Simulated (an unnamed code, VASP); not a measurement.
One calculation of InSb, two programs

```
In Sb
1.0
     0.00000    2.97429    3.35797
     2.97429    0.00000    3.35797
     2.97429    2.97429    0.00000
In Sb
1 1
Direct
  0.00000 0.00000 0.00000
  0.50000 0.50000 0.50000
```

Alike in both runs: task single point; functional PBEsol; k mesh 14 × 14 × 14; occupations gaussian, width 0.15 eV; no spin polarisation.

```csv
,VASP,unnamed code
version,VASP 6.6.1,unnamed code
potentials or method,"VASP PAW PBE potentials, release 64 (In_d, Sb)","scalar-relativistic, plane waves, PAW"
plane-wave cutoff (eV),520,420
valence electrons in the cell,18,28
```

|  | VASP | unnamed code | unnamed code less VASP |
| --- | --- | --- | --- |
| gap on the k mesh at the Fermi level (eV) | none | none | - |
| pressure (GPa) | -2.3 | -2.3 | -0.01 |
| traceless stress, the component that is largest in VASP (GPa) | -4.09 | -4.06 | +0.021 |

VASP's potentials were made for PBE, not for PBEsol, and the unnamed code warns of the same on its side. A gap of «none» marks a metal or a gap that the smearing closes. VASP's potentials hold 18 valence electrons a cell and the unnamed code's 28, so a difference there can come from the potentials and not from the codes.

Spin-orbit coupling is off throughout.

How long it took:

- unnamed code: 23 s of wall time on 1 thread of an Arm Neoverse N1, started by `dft run input.yaml --threads 1 --pin off --max-ram 2048MiB --backend cpu --events-out ev --progress --plain --runs-dir out`.

Each run was timed once on a host shared with other jobs, which can slow it. A time includes anything else that the run computed. The unnamed code was a development build.
